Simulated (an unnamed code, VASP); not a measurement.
AlAs: VASP beside the unnamed code

INCAR

```
SYSTEM = AlAs
PREC = Accurate
ENCUT = 400
EDIFF = 1E-6
ISMEAR = 1
SIGMA = 0.1
LREAL = .False.
LASPH = .True.
NELM = 120
ALGO = Normal
ISIF = 2
LWAVE = .False.
LCHARG = .True.
LDIPOL = .True.
IDIPOL = 3
DIPOL = 0.5 0.5 0.361
GGA = PE
LELF = .True.
LVHAR = .True.
LVACPOTAV = .True.
NBANDS = 36
GGA_COMPAT = .False.
NELMDL = -8
```

The input KPOINTS:

```
Automatic mesh
0
Gamma
  12 10 1
  0 0 0
```

POSCAR

```
AlAs
1.0
    4.0501042804      0.0000000000      0.0000000000
    0.0000000000      5.7277124268      0.0000000000
    0.0000000000      0.0000000000     31.4800384550
Al As
6 6
Direct
    0.0000000000      0.2006010101      0.2150052282
    0.5000000000      0.6177393338      0.2598148072
    0.0000000000      0.1236614934      0.3282620091
    0.5000000000      0.6238703000      0.3908075972
    0.0000000000      0.1238036092      0.4562544777
    0.5000000000      0.5562767831      0.5256408925
    0.5000000000      0.4019630447      0.1914712694
    0.0000000000      0.8692853493      0.2639521130
    0.5000000000      0.3757429268      0.3263846807
    0.0000000000      0.8722211008      0.3923894395
    0.5000000000      0.3730447986      0.4550647148
    1.0000000000      0.9053854968      0.5246367860
```

Input for the unnamed code:

```yaml
crystal:
  lattice:
    - [4.0501042804, 0.0, 0.0]
    - [0.0, 5.7277124268, 0.0]
    - [0.0, 0.0, 31.480038455]
  atoms:
    - { symbol: Al, position: [0.0, 0.2006010101, 0.2150052282] }
    - { symbol: As, position: [0.5, 0.4019630447, 0.1914712694] }
    - { symbol: Al, position: [0.5, 0.6177393338, 0.2598148072] }
    - { symbol: As, position: [0.0, 0.8692853493, 0.263952113] }
    - { symbol: Al, position: [0.0, 0.1236614934, 0.3282620091] }
    - { symbol: As, position: [0.5, 0.3757429268, 0.3263846807] }
    - { symbol: Al, position: [0.5, 0.6238703, 0.3908075972] }
    - { symbol: As, position: [0.0, 0.8722211008, 0.3923894395] }
    - { symbol: Al, position: [0.0, 0.1238036092, 0.4562544777] }
    - { symbol: As, position: [0.5, 0.3730447986, 0.4550647148] }
    - { symbol: Al, position: [0.5, 0.5562767831, 0.5256408925] }
    - { symbol: As, position: [1.0, 0.9053854968, 0.524636786] }
basis:
  ecutwfc: 420
kpoints:
  mp_grid: { grid: [12, 10, 1] }
hamiltonian:
  xc: pbe
  pseudopotentials: { kind: paw, paw: { folder: soft_1 } }
scf:
  occupations: { method: methfessel_paxton, width: 0.1 }
  n_extra_bands: 14
  max_iter: 160
output:
  forces: true
  eigenvalues: true
  write_density: true
  write_potential: true
  elf: true
  volumetric_format: npy
efield:
  axis: 3
  dipole_correction: true
```

Alike in both runs: task single point; functional PBE; k mesh 12 × 10 × 1; occupations methfessel-paxton of order 1, width 0.1 eV; no spin polarisation.

|  | VASP | unnamed code |
| --- | --- | --- |
| version | VASP 6.6.1 | unnamed code |
| potentials or method | VASP PAW PBE potentials, release 64 (Al, As), cutoff 400 eV | scalar-relativistic, plane waves, PAW |
| valence electrons in the cell | 48 | 108 |

The unnamed code gave:

| Property | Result |
| --- | --- |
| gap on the k mesh at the Fermi level (eV) | none |
| rms of the force components (eV/Å) | 0.456 |

Question: Estimate VASP's values.

Answer: gap on the k mesh at the Fermi level (eV): none; rms of the force components (eV/Å): 0.457.

A gap of «none» marks a metal or a gap that the smearing closes. VASP's potentials hold 48 valence electrons a cell and the unnamed code's 108, so a difference there can come from the potentials and not from the codes. The unnamed code's warnings: xc potential rough in thin density.

How long it took:

- unnamed code: 75 s of wall time on 4 threads of an Intel Xeon Platinum 8259CL (Skylake/Cascade Lake), started by `dft run input.yaml --threads 4 --pin off --max-ram 12288MiB --backend cpu --events-out ev --progress --plain --runs-dir out`.

Each time is that of a single run on a shared host, so it is rough. A time includes anything else that the run computed. The unnamed code was a development build. These times show the scale of the cost.
